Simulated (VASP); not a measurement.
A run of VASP 6.6.1:

The input INCAR:

```
PREC = Accurate
ENCUT = 500
EDIFF = 1E-6
ISMEAR = 0
SIGMA = 0.1
LREAL = False
LASPH = True
NELM = 120
ALGO = Normal
ISIF = 2
LWAVE = False
LCHARG = False
GGA = PE
NBANDS = 26
GGA_COMPAT = False
```

Contents of KPOINTS:

```
regular mesh
0
Gamma
  4 2 2
```

File POSCAR:

```
AlP
1.0
   -2.7640532507     -0.0002420879     -2.7634993243
   -2.7644700364     -5.4684817656      2.7648690058
   -2.7662427420      5.4686402296      2.7647858044
Al P
4 4
Direct
   -0.0000540628      0.7498850149      0.2500544716
    0.4999232014      0.2499374615      0.2501055797
    0.4999801863      0.7499397292      0.7500938853
   -0.0000745447      0.2498928511      0.7500602735
    0.5000579846      0.8751018846      0.1249378492
    0.0000279664      0.3750637394      0.1249087556
    0.0001022436      0.8750755829      0.6248956067
    0.5000370251      0.3751037364      0.6249435784
```

Potentials or basis: VASP PAW PBE potentials, release 64 (Al, P).

Run with:

```console
$ cat potpaw_PBE.64/Al/POTCAR potpaw_PBE.64/P/POTCAR > POTCAR
$ mpirun -np 1 vasp_std > vasp.out
```

Hardware: 1 thread of AMD EPYC 7R43 64-Core Processor (Zen 3) (shared host).

How long does it take, and how much memory?

It took 46 s on 1 thread of AMD EPYC 7R43 64-Core Processor (Zen 3) (shared host), peak memory 0.22 GiB. Counts: scf iterations 14, k points 12.
